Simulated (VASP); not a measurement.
Write the native input for VASP 6.6.1 that does the following.

| Property | Result |
| --- | --- |
| Task | electric field gradients |
| Functional | PBE |
| Potentials or basis | VASP PAW PBE potentials, release 64 (Pd) |
| Cutoff | 400 eV |
| k mesh | 13 × 13 × 13 |
| Occupations | fermi-dirac, width 0.03 eV |
| Spin | no spin polarisation |
| Dipole correction | no |
| Further INCAR settings | ALGO = Normal; EDIFF = 1e-08; NBANDS = 11 |

The structure of Pd lies in POSCAR:

```
Pd
1.0
    2.5776070080      0.0000000000      0.0000000000
    0.0000000000      2.5776070080      0.0000000000
    0.0000000000      0.0000000000      2.5776070080
Pd
1
Direct
    0.0000000000      0.0000000000      0.0000000000
```

This isn't the form of Pd at room conditions, which is fcc.

These files were run (other wordings do the same):

INCAR

```
PREC = Accurate ; ENCUT = 400
EDIFF = 1E-8 ; ISMEAR = -1
SIGMA = 0.03 ; LREAL = F
LASPH = T ; NELM = 120
ALGO = Normal ; ISIF = 2
LWAVE = F ; LCHARG = F
GGA = PE ; LEFG = T
NBANDS = 11 ; GGA_COMPAT = F
```

KPOINTS

```
Automatic mesh
0
Gamma
  13 13 13
```

Potentials or basis: VASP PAW PBE potentials, release 64 (Pd).

Launch:

```console
$ cat potpaw_PBE.64/Pd/POTCAR > POTCAR
$ mpirun -np 1 vasp_std > vasp.out
```

It gave:

| Property | Result |
| --- | --- |
| Pressure | 4.7 GPa |
| Band gap on the k mesh | zero (bands 5 and 6 overlap by 1.78 eV) |
| Largest electric field gradient by atom | zero within the noise of the run |

Caveat: the cell stands under pressure.

It took 12 s on 1 thread of Intel(R) Xeon(R) Platinum 8259CL CPU @ 2.50GHz (Skylake/Cascade Lake) (shared host), peak memory 0.12 GiB.
